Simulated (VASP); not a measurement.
Be, 5 atoms in the cell. The cell holds a slab with vacuum, 5 atoms: a = 2.261 Å, b = 2.261 Å, c = 23.138 Å, α = 90.00°, β = 90.00°, γ = 120.00°. 

- Program: VASP 6.6.1
- Task: single point
- Functional: PBE
- Potentials or basis: VASP PAW PBE potentials, release 64 (Be)
- Cutoff: 520 eV
- k mesh: 21 × 21 × 1
- Occupations: fermi-dirac, width 0.05 eV
- Spin: no spin polarisation
- Dipole correction: no
- Further INCAR settings: ALGO = Normal; EDIFF = 1e-06; NBANDS = 13

Potentials or basis: VASP PAW PBE potentials, release 64 (Be).

Launch:

```sh
$ cat potpaw_PBE.64/Be/POTCAR > POTCAR
$ mpirun -np 1 vasp_std > vasp.out
```

Hardware: 1 thread of Intel Xeon 8259CL (shared host).

Question: Estimate the wall time of this run.

Answer: It took 2.7 min on 1 thread of Intel Xeon 8259CL (shared host), peak memory 0.24 GiB. Counts: scf iterations 20, k points 48.
